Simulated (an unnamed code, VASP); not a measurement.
One calculation of Co, two programs

```
Co
1.0
     2.44323    0.00000    0.00000
    -1.22161    2.11590    0.00000
     0.00000    0.00000    3.99018
Co
2
Direct
  0.33333 0.66667 0.25000
  0.66667 0.33333 0.75000
```

Alike in both runs: task relaxation of cell and atoms; functional PBEsol; k mesh 18 × 18 × 10; occupations gaussian, width 0.1 eV; collinear spin.

```csv
,VASP,unnamed code
version,VASP 6.6.1,unnamed code
potentials or method,"VASP PAW PBE potentials, release 64 (Co)","scalar-relativistic, plane waves, PAW"
plane-wave cutoff (eV),600,420
valence electrons in the cell,18,34
```

```tsv
	VASP	unnamed code	unnamed code less VASP
gap on the k mesh at the Fermi level, each at its own relaxed structure (eV)	none	none	-
net moment per atom (μB)	1.57	1.57	+0.008
size of the moment on the site where the two differ most (μB)	1.57	1.64	+0.067
relaxed volume (Å³/atom)	10.33	10.37	+0.041
relaxed length of the cell vector where the two differ most in proportion (Å)	3.963	3.970	+0.0071
```

VASP's potentials were made for PBE, not for PBEsol. Site moments also hang on the region over which each program counts them. A gap of «none» marks a metal or a gap that the smearing closes. VASP's potentials hold 18 valence electrons a cell and the unnamed code's 34, so a difference there can come from the potentials and not from the codes.

Run times:

- unnamed code: 43 s of wall time on 1 thread of an Intel Xeon Platinum 8488C (Sapphire Rapids), started by `dft run input.yaml --threads 1 --pin off --max-ram 2560MiB --backend cpu --events-out ev --progress --plain --runs-dir out`.

Each run was timed once on a shared host, so it is rough. The unnamed code's time covers its whole relaxation, of 4 steps. The unnamed code was a development build.
